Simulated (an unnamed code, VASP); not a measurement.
ScGaS: VASP beside the unnamed code

```
CELL_PARAMETERS angstrom
4.56957 0.00000 0.00000
-2.28478 3.95736 0.00000
0.00000 0.00000 3.30751
ATOMIC_POSITIONS crystal
Sc 0.00000 0.00000 0.50000
Ga 0.33333 0.66667 0.50000
S 0.66667 0.33333 0.00000
```

Change from the starting cell: species swapped into the HoAlGa type (P-6m2, No. 187).

Alike in both runs: functional PBE; k mesh 12 × 12 × 14; occupations gaussian, width 0.1 eV; no spin polarisation.

The unnamed code relaxed the structure, and its values are those at the end. VASP's run is a single point on that final structure, the one shown.

|  | VASP | unnamed code |
| --- | --- | --- |
| version | VASP 6.6.1 | unnamed code |
| potentials or method | VASP PAW PBE potentials, release 64 (Sc_sv, Ga_d, S) | scalar-relativistic, plane waves, PAW |
| plane-wave cutoff (eV) | 520 | 420 |
| valence electrons in the cell | 30 | 30 |

```tsv
	VASP	unnamed code	unnamed code less VASP
gap on the k mesh at the Fermi level (eV)	none	none	-
pressure (GPa)	0.1	0.0	-0.11
```

A gap of «none» marks a metal or a gap that the smearing closes. With one functional, cell and mesh, what is left measures potentials, basis and numerics.

Cost of the runs:

- unnamed code: 249 s of wall time on 1 thread of an Intel Xeon at 2.5 GHz (Skylake/Cascade Lake), started by `dft run input.yaml --threads 1 --pin off --max-ram 2560MiB --backend cpu --events-out ev --progress --plain --runs-dir out`.

Each time is that of a single run on a shared host, so it is rough. The unnamed code's time covers its whole relaxation, of 6 steps. The unnamed code was a development build. These times show the scale of the cost.
